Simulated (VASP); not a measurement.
A run of VASP 6.6.1 is set up as follows.

Contents of INCAR:

```
SYSTEM = FeSi
PREC = Accurate ; ENCUT = 600
EDIFF = 1E-6 ; ISMEAR = 0
SIGMA = 0.05 ; LREAL = .FALSE.
LASPH = .TRUE. ; NELM = 80
ALGO = Normal ; ISIF = 3
LWAVE = .FALSE. ; LCHARG = .FALSE.
GGA = PS ; IBRION = 2
NSW = 80 ; EDIFFG = -0.01
```

Contents of KPOINTS:

```
regular mesh
0
G
  8 8 8
  0 0 0
```

POSCAR

```
FeSi
1.0
    4.5507000000      0.0000000000      0.0000000000
    0.0000000000      4.5507000000      0.0000000000
    0.0000000000      0.0000000000      4.5507000000
Fe Si
4 4
Direct
    0.1365200000      0.1365200000      0.1365200000
    0.3634800000      0.8634800000      0.6365200000
    0.6365200000      0.3634800000      0.8634800000
    0.8634800000      0.6365200000      0.3634800000
    0.8424000000      0.8424000000      0.8424000000
    0.6576000000      0.1576000000      0.3424000000
    0.3424000000      0.6576000000      0.1576000000
    0.1576000000      0.3424000000      0.6576000000
```

Potentials or basis: VASP PAW PBE potentials, release 64 (Fe, Si).

The run is started by

```console
$ cat potpaw_PBE.64/Fe/POTCAR potpaw_PBE.64/Si/POTCAR > POTCAR
$ mpirun -np 1 vasp_std > vasp.out
```

(1) Predict the relaxed volume.

(2) What does it give for the space group after relaxing (to 0.1 Å)?

(3) What does it give for the band gap on the k mesh?

Results:

(1) 10.70 Å³/atom.

(2) P2_13 (No. 198).

(3) 0.14 eV (least direct gap 0.16 eV).

Caveat: the PAW data sets were made with another functional, which shifts forces and pressure a little.

Run time: the PBEsol cell relaxation behind this (8 atoms in its input) took 10 min of wall time on one MPI rank of Intel Xeon 6975P-C (Granite Rapids). The host was shared, so the time is rough.
